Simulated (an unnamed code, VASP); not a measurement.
# H5CN: VASP beside the unnamed code

```
CELL_PARAMETERS angstrom
14.00000 0.00000 0.00000
0.00000 14.50000 0.00000
0.00000 0.00000 15.00000
ATOMIC_POSITIONS crystal
C 0.45105 0.50424 0.48369
N 0.55259 0.48989 0.46396
H 0.40833 0.45501 0.44490
H 0.43013 0.57367 0.46191
H 0.43068 0.49686 0.55456
H 0.57329 0.42555 0.48366
H 0.59345 0.53508 0.49954
```

Alike in both runs: functional PBE; k mesh 1 × 1 × 1; occupations gaussian, width 0.005 eV; no spin polarisation.

The unnamed code relaxed the structure, and its values are those at the end. VASP's run is a single point on that final structure, the one shown.

|  | VASP | unnamed code |
| --- | --- | --- |
| version | VASP 6.6.1 | unnamed code |
| potentials or method | VASP PAW PBE potentials, release 64 (C, N, H) | scalar-relativistic, plane waves, PAW |
| plane-wave cutoff (eV) | 520 | 420 |
| valence electrons in the cell | 14 | 14 |

```csv
,VASP,unnamed code,unnamed code less VASP
gap on the k mesh at the Fermi level (eV),4.77,4.78,+0.008
rms of the force components (eV/Å),0.018,0.003,-0.0152
```

Cost of the runs:

|  | VASP | unnamed code |
| --- | --- | --- |
| wall time | not given | 15 s |
| run on | 1 core | 4 threads |
| processor | Intel Xeon 8481C | Arm Neoverse V1 |
| launch command | `mpirun -np 1 vasp_gam > vasp.out` | `dft run input.yaml --threads 4 --pin off --max-ram 11264MiB --backend cpu --events-out ev --progress --plain --runs-dir out` |

Each time is that of a single run on a host shared with other jobs, which can slow it. The unnamed code's time covers its whole relaxation, of 5 steps. The unnamed code was a development build.
